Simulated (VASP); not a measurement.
# Cr (Fd-3m) in VASP: notebook

The runs below take Cr through single point, relaxation of cell and atoms, with PBEsol.

Everything below comes from runs of VASP 6.6.1. Logs are shortened: lines on timing, memory, paths and dates and some standing lists are left out, and cuts for length are marked.

**1. The cell of the first run**

The structure is cubic, space group Fd-3m (No. 227). The conventional cell has a = 5.013 Å, b = 5.013 Å, c = 5.013 Å, α = 90.00°, β = 90.00°, γ = 90.00°. Cr (site symmetry -43m) has 4 Cr at 2.17 Å within 2.9 Å.

This isn't the form of Cr at room conditions, which is bcc.

**2. Single point, PBEsol**

The input, INCAR:

```
  PREC = Accurate
  ENCUT = 520
  EDIFF = 1E-6
  ISMEAR = -1
  SIGMA = 0.1
  LREAL = F
  LASPH = T
  NELM = 100
  ALGO = Normal
  ISIF = 2
  LWAVE = F
  LCHARG = F
  GGA = PS
  NBANDS = 19
```

The input, KPOINTS:

```
Automatic mesh
0
Gamma
  11 11 11
```

The input, POSCAR:

```
Cr
1.0
    0.0000000000      2.5065700399      2.5065700399
    2.5065700399      0.0000000000      2.5065700399
    2.5065700399      2.5065700399      0.0000000000
Cr
2
Direct
    0.1250000000      0.1250000000      0.1250000000
    0.8750000000      0.8750000000      0.8750000000
```

Potentials or basis: VASP PAW PBE potentials, release 64 (Cr_pv).

Run with:

```bash
cat potpaw_PBE.64/Cr_pv/POTCAR > POTCAR
mpirun -np 1 vasp_std > vasp.out
```

OUTCAR:

```text
PREC = Accurate
   ENCUT = 520
   EDIFF = 1E-6
   ISMEAR = -1
   LREAL = F
   LASPH = T
   NELM = 100
   ISIF = 2
   GGA = PS

 ion  position               nearest neighbor table
   1  0.125  0.125  0.125-   2 2.17   2 2.17   2 2.17   2 2.17
   2  0.875  0.875  0.875-   1 2.17   1 2.17   1 2.17   1 2.17

  LATTYP: Found a face centered cubic cell.
 ALAT       =     5.0131400798

  Lattice vectors:

 A1 = (   0.0000000000,   2.5065700399,   2.5065700399)
 A2 = (   2.5065700399,   0.0000000000,   2.5065700399)
 A3 = (   2.5065700399,   2.5065700399,   0.0000000000)

Analysis of symmetry for initial positions (statically):
=====================================================================
 Subroutine PRICEL returns:
 Original cell was already a primitive cell.

 Routine SETGRP: Setting up the symmetry group for a
 face centered cubic supercell.

 Subroutine GETGRP returns: Found 48 space group operations
 (whereof 12 operations were pure point group operations)
 out of a pool of 48 trial point group operations.

The static configuration has the point symmetry D_3d.
 The point group associated with its full space group is O_h .

Analysis of symmetry for dynamics (positions and initial velocities):
=====================================================================
 Subroutine PRICEL returns:
 Original cell was already a primitive cell.

 Routine SETGRP: Setting up the symmetry group for a
 face centered cubic supercell.

 Subroutine GETGRP returns: Found 48 space group operations
 (whereof 12 operations were pure point group operations)
 out of a pool of 48 trial point group operations.

The dynamic configuration has the point symmetry D_3d.
 The point group associated with its full space group is O_h .

 Subroutine INISYM returns: Found 48 space group operations
 (whereof 12 operations are pure point group operations),
 and found     1 'primitive' translations

----------------------------------------------------------------------------------------

                                     Primitive cell

  volume of cell :      31.4970

  direct lattice vectors                    reciprocal lattice vectors
     0.000000000  2.506570040  2.506570040    -0.199475774  0.199475774  0.199475774
     2.506570040  0.000000000  2.506570040     0.199475774 -0.199475774  0.199475774
     2.506570040  2.506570040  0.000000000     0.199475774  0.199475774 -0.199475774

  length of vectors
     3.544825345  3.544825345  3.544825345     0.345502176  0.345502176  0.345502176

  position of ions in fractional coordinates (direct lattice)
     0.125000000  0.125000000  0.125000000
     0.875000000  0.875000000  0.875000000

  ion indices of the primitive-cell ions
   primitive index   ion index
                 1           1
                 2           2

----------------------------------------------------------------------------------------

 KPOINTS: Automatic mesh

Automatic generation of k-mesh.
 Grid dimensions read from file:
 generate k-points for:   11   11   11

 Generating k-lattice:

  Cartesian coordinates                     Fractional coordinates (reciprocal lattice)
    -0.018134161  0.018134161  0.018134161     0.090909091  0.000000000  0.000000000
     0.018134161 -0.018134161  0.018134161     0.000000000  0.090909091  0.000000000
     0.018134161  0.018134161 -0.018134161     0.000000000  0.000000000  0.090909091

  Length of vectors
     0.031409289  0.031409289  0.031409289

  Shift w.r.t. Gamma in fractional coordinates (k-lattice)
     0.000000000  0.000000000  0.000000000

 Subroutine IBZKPT returns following result:
 ===========================================

 Found     56 irreducible k-points:

 Following reciprocal coordinates:
            Coordinates               Weight
  0.000000  0.000000  0.000000      1.000000
  0.090909  0.000000  0.000000      8.000000
  0.181818  0.000000  0.000000      8.000000
  0.272727  0.000000  0.000000      8.000000
  0.363636  0.000000  0.000000      8.000000
  0.454545  0.000000  0.000000      8.000000
[... 16 lines left out ...]
 -0.272727  0.181818  0.000000     24.000000
 -0.181818  0.181818  0.000000     12.000000
 [... further k-points ...]
   k-points           NKPTS =     56   k-points in BZ     NKDIM =     56   number of bands    NBANDS=     19
   number of dos      NEDOS =    301   number of ions     NIONS =      2
   total plane-waves  NPLWV =  21952
   dimension x,y,z NGX =    28 NGY =   28 NGZ =   28
   dimension x,y,z NGXF=    56 NGYF=   56 NGZF=   56
   ions per type =               2
   NGX,Y,Z   is equivalent  to a cutoff of  13.13, 13.13, 13.13 a.u.
   NGXF,Y,Z  is equivalent  to a cutoff of  26.26, 26.26, 26.26 a.u.
 SYSTEM =  unknown system
   PREC   = accura    normal or accurate (medium, high low for compatibility)
   ISTART =      0    job   : 0-new  1-cont  2-samecut
   ICHARG =      2    charge: 1-file 2-atom 10-const
   ISPIN  =      1    spin polarized calculation?
   LNONCOLLINEAR =      F non collinear calculations
   LSORBIT =      F    spin-orbit coupling
   LASPH  =      T    aspherical Exc in radial PAW
   ENCUT  =  520.0 eV  38.22 Ry    6.18 a.u.   6.59  6.59  6.59*2*pi/ulx,y,z
   NELM   =    100;   NELMIN=  2; NELMDL= -5     # of ELM steps
   EDIFF  = 0.1E-05   stopping-criterion for ELM
   LREAL  =      F    real-space projection
   EDIFFG = 0.1E-04   stopping-criterion for IOM
   NSW    =      0    number of steps for IOM
   IBRION =     -1    ionic relax: 0-MD 1-quasi-New 2-CG
   NFREE  =      0    steps in history (QN), initial steepest desc. (CG)
   ISIF   =      2    stress and relaxation
   ISYM   =      2    0-nonsym 1-usesym 2-fastsym
   POTIM  = 0.5000    time-step for ionic-motion
   TEBEG  =    0.0;   TEEND  =   0.0 temperature during run
   PSTRESS=    0.0 pullay stress
   NELECT =      24.0000    total number of electrons
   NUPDOWN=      -1.0000    fix difference up-down
   EMIN   =  10.00;   EMAX   =-10.00  energy-range for DOS
   EFERMI =   0.00;   METHOD = LEGACY
   ISMEAR =    -1;   SIGMA  =   0.10  broadening in eV -4-tet -1-fermi 0-gaus
   EFERMI_NEDOS =   21; number of points for ismear=-14 and -15
   IALGO  =     38    algorithm
   IMIX   =      4    mixing-type and parameters
     AMIX     =   0.40;   BMIX     =  1.00
     AMIX_MAG =   1.60;   BMIX_MAG =  1.00
  volume/ion in A,a.u.               =      15.75       106.28
  Fermi-wavevector in a.u.,A,eV,Ry     =   1.495278  2.825667 30.420689  2.235858
  Thomas-Fermi vector in A             =   2.607444
   LORBIT       =      0    0 simple, 1 ext, 2 COOP (PROOUT), +10 PAW based schemes
   GGA     = PS    functional components
   LHFCALC =     F    Hartree Fock is set to
   AEXX    =    0.0000 exact exchange contribution
   IVDW    =     0    specifies the selected vdW correction
   LEPSILON=     F    determine dielectric tensor
   LRPA    =     F    only Hartree local field effects (RPA)
 non-spin polarized calculation
  energy-cutoff  :      520.00
  volume of cell :       31.50
 maximum number of plane-waves:       875
   NGX = 13   NGY = 13   NGZ = 13

 number of electron      24.0000012 magnetization

 Free energy of the ion-electron system (eV)
  ---------------------------------------------------
  ext. energy  EPLUGINS =         0.00000000
  ---------------------------------------------------
  free energy    TOTEN  =       -16.00921360 eV

  energy without entropy =      -15.88236173  energy(sigma->0) =      -15.94578766

 E-fermi :   6.6294     XC(G=0): -11.7352

 val. band max:        6.6263968821   @ k =  -0.4545   0.4545   0.0000
 cond. band min:       6.6306366508   @ k =   0.3636   0.1818   0.0000
 fundamental gap:      0.0042397688
 Fermi energy:         6.6293661819

 k-point     1 :       0.0000    0.0000    0.0000
  band No.  band energies     occupation
      1     -35.9347      2.00000
      2     -35.9347      2.00000
      3     -35.9347      2.00000
      4     -35.0191      2.00000
      5     -35.0191      2.00000
      6     -35.0191      2.00000
[... 11 lines left out ...]
     18      15.0281      0.00000
     19      15.0289      0.00000

 k-point     2 :       0.0909    0.0000    0.0000
  band No.  band energies     occupation
      1     -35.9447      2.00000
      2     -35.9447      2.00000
      3     -35.9355      2.00000
      4     -35.0205      2.00000
      5     -35.0090      2.00000
      6     -35.0090      2.00000
[... 11 lines left out ...]
     18      15.0280      0.00000
     19      15.0288      0.00000

 k-point     3 :       0.1818    0.0000    0.0000
  band No.  band energies     occupation
      1     -35.9705      2.00000
      2     -35.9705      2.00000
      3     -35.9379      2.00000
      4     -35.0236      2.00000
      5     -34.9827      2.00000
      6     -34.9827      2.00000
[... 11 lines left out ...]
     18      15.0280      0.00000
     19      15.0290      0.00000

 k-point     4 :       0.2727    0.0000    0.0000
  band No.  band energies     occupation
      1     -36.0022      2.00000
      2     -36.0022      2.00000
      3     -35.9421      2.00000
      4     -35.0265      2.00000
      5     -34.9502      2.00000
      6     -34.9502      2.00000
[... 11 lines left out ...]
     18      14.2199      0.00000
     19      15.0285      0.00000

 k-point     5 :       0.3636    0.0000    0.0000
  band No.  band energies     occupation
      1     -36.0297      2.00000
      2     -36.0297      2.00000
      3     -35.9469      2.00000
      4     -35.0281      2.00000
      5     -34.9219      2.00000
      6     -34.9219      2.00000
[... 11 lines left out ...]
     18      12.3127      0.00000
     19      15.0287      0.00000

 k-point     6 :       0.4545    0.0000    0.0000
  band No.  band energies     occupation
      1     -36.0455      2.00000
      2     -36.0455      2.00000
      3     -35.9503      2.00000
      4     -35.0285      2.00000
      5     -34.9058      2.00000
      6     -34.9058      2.00000
[... 11 lines left out ...]
     18      11.0620      0.00000
     19      15.0286      0.00000

 k-point     7 :       0.0909    0.0909    0.0000
  band No.  band energies     occupation
      1     -35.9568      2.00000
      2     -35.9568      2.00000
      3     -35.9170      2.00000
      4     -35.0396      2.00000
      5     -34.9969      2.00000
      6     -34.9969      2.00000
[... 11 lines left out ...]
     18      15.0280      0.00000
     19      15.0288      0.00000

 k-point     8 :       0.1818    0.0909    0.0000
  band No.  band energies     occupation
      1     -35.9837      2.00000
      2     -35.9829      2.00000
      3     -35.9036      2.00000
      4     -35.0565      2.00000
      5     -34.9711      2.00000
      6     -34.9694      2.00000
[... 256 lines left out ...]
 k-point    20 :       0.4545    0.1818    0.0000
  band No.  band energies     occupation
      1     -36.1220      2.00000
      2     -36.0828      2.00000
      3     -35.7933      2.00000
      4     -35.1771      2.00000
      5     -34.8683      2.00000
      6     -34.8390      2.00000
[... 11 lines left out ...]
     18      11.7065      0.00000
     19      15.0286      0.00000

 k-point    21 :      -0.4545    0.1818    0.0000
  band No.  band energies     occupation
      1     -36.1429      2.00000
      2     -36.0798      2.00000
      3     -35.7913      2.00000
      4     -35.1783      2.00000
      5     -34.8711      2.00000
      6     -34.8206      2.00000
[... 11 lines left out ...]
     18      10.7930      0.00000
     19      15.0028      0.00000

 k-point    22 :      -0.3636    0.1818    0.0000
  band No.  band energies     occupation
      1     -36.1425      2.00000
      2     -36.0614      2.00000
      3     -35.8071      2.00000
      4     -35.1612      2.00000
      5     -34.8896      2.00000
      6     -34.8212      2.00000
[... 11 lines left out ...]
     18      11.3993      0.00000
     19      14.6638      0.00000

 k-point    23 :      -0.2727    0.1818    0.0000
  band No.  band energies     occupation
      1     -36.1189      2.00000
      2     -36.0322      2.00000
      3     -35.8378      2.00000
      4     -35.1290      2.00000
      5     -34.9192      2.00000
      6     -34.8427      2.00000
[... 11 lines left out ...]
     18      13.0212      0.00000
     19      14.7188      0.00000

 k-point    24 :      -0.1818    0.1818    0.0000
  band No.  band energies     occupation
      1     -36.0753      2.00000
      2     -36.0006      2.00000
      3     -35.8758      2.00000
      4     -35.0891      2.00000
      5     -34.9515      2.00000
      6     -34.8829      2.00000
[... 11 lines left out ...]
     18      15.0052      0.00000
     19      15.0393      0.00000

 [... further k-points ...]

------------------------ aborting loop because EDIFF is reached ----------------------------------------

  FORCE on cell =-STRESS in cart. coord.  units (eV):
  Direction    XX          YY          ZZ          XY          YZ          ZX
  --------------------------------------------------------------------------------------
  -------------------------------------------------------------------------------------
  Total        0.0586829      0.0586829      0.0586829      0.0000000      0.0000000     -0.0000000
  in kB        2.9850563      2.9850563      2.9850563      0.0000000      0.0000000     -0.0000000
  external PRESSURE =       2.9850563 kB  Pullay stress =       0.0000000 kB

 VOLUME and BASIS-vectors are now :
 -----------------------------------------------------------------------------
  energy-cutoff  :      520.00
  volume of cell :       31.50
      direct lattice vectors                 reciprocal lattice vectors
     0.000000000  2.506570040  2.506570040    -0.199475774  0.199475774  0.199475774
     2.506570040  0.000000000  2.506570040     0.199475774 -0.199475774  0.199475774
     2.506570040  2.506570040  0.000000000     0.199475774  0.199475774 -0.199475774

 POSITION                                       TOTAL-FORCE (eV/Angst)
 -----------------------------------------------------------------------------------
      0.62664      0.62664      0.62664        -0.000000     -0.000000      0.000000
      4.38650      4.38650      4.38650         0.000000      0.000000     -0.000000
 -----------------------------------------------------------------------------------
    total drift:                                0.000000     -0.000000     -0.000000

  FREE ENERGIE OF THE ION-ELECTRON SYSTEM (eV)
  ---------------------------------------------------
  free  energy   TOTEN  =       -16.0092136019 eV

  energy  without entropy=      -15.8823617260  energy(sigma->0) =      -15.94578766
```

It took 40 s on 1 thread of Intel Xeon 8259CL, shared host; peak memory 0.17 GiB.

Results:

| Quantity | Value |
| --- | --- |
| Free energy | -16.0092 eV |
| Pressure | 0.3 GPa |
| Band gap on the k mesh | zero (bands 12 and 13 overlap by 0.61 eV) |

Caveat: the PAW data sets were made with another functional, which shifts forces and pressure a little; the run has no spin polarisation. Spin polarisation is off, so any magnetic state and its effect on volume and gap are missing.

**3. Relaxation of cell and atoms, PBEsol**

This run uses another cell than the first one, of 16.19 Å³/atom.

The input, INCAR:

```
PREC = Accurate
ENCUT = 600
EDIFF = 1E-6
ISMEAR = -1
SIGMA = 0.1
LREAL = False
LASPH = True
NELM = 60
ALGO = Normal
ISIF = 3
LWAVE = False
LCHARG = False
GGA = PS
IBRION = 2
NSW = 80
EDIFFG = -0.01
```

KPOINTS is that of step 2.

The input, POSCAR:

```
Cr
1.0
    0.0000000000      2.5297724266      2.5297724266
    2.5297724266      0.0000000000      2.5297724266
    2.5297724266      2.5297724266      0.0000000000
Cr
2
Direct
    0.1250000000      0.1250000000      0.1250000000
    0.8750000000      0.8750000000      0.8750000000
```

Potentials or basis: VASP PAW PBE potentials, release 64 (Cr_pv).

Run with:

```bash
cat potpaw_PBE.64/Cr_pv/POTCAR > POTCAR
mpirun -np 1 vasp_std > vasp.out
```

It took 2 min on 1 thread of Intel Xeon 8259CL, shared host; peak memory 0.19 GiB.

Results (log left out):

* Free energy: -16.0101 eV
* Relaxed volume: 15.78 Å³/atom
* Relaxed cell: a = 3.547 Å, b = 3.547 Å, c = 3.547 Å, α = 60.00°, β = 60.00°, γ = 60.00°
* Space group after relaxing (to 0.1 Å): Fd-3m (No. 227)
* Energy gained by relaxing: 3.6 meV/atom
* Ionic steps: 3
* Pressure after relaxing: 0.0 GPa
* Band gap on the k mesh: zero (bands 12 and 13 overlap by 0.61 eV)

The path:
| step | energy change (eV) | largest force (eV/Å) | pressure (GPa) | volume (Å³) |
| --- | --- | --- | --- | --- |
| 1 | 0.0000 | 0.0000 | -2.80 | 32.38 |
| 2 | -0.0044 | 0.0000 | 1.91 | 31.07 |
| 3 | -0.0073 | 0.0000 | -0.01 | 31.56 |

Final structure:
```xyz
2
Lattice="0.0000 2.5084 2.5084 2.5084 0.0000 2.5084 2.5084 2.5084 0.0000" Properties=species:S:1:pos:R:3 pbc="T T T"
Cr    0.6271    0.6271    0.6271
Cr    4.3896    4.3896    4.3896
```

Levels at points of the mesh, in eV from the Fermi level:
| k point | band 10 | band 11 | band 12 | band 13 | band 14 | band 15 |
| --- | --- | --- | --- | --- | --- | --- |
| (0.00, 0.00, 0.00) | -1.11 | -1.11 | -1.11 | 1.12 | 1.12 | 1.12 |

Caveat: the PAW data sets were made with another functional, which shifts forces and pressure a little; the run has no spin polarisation.
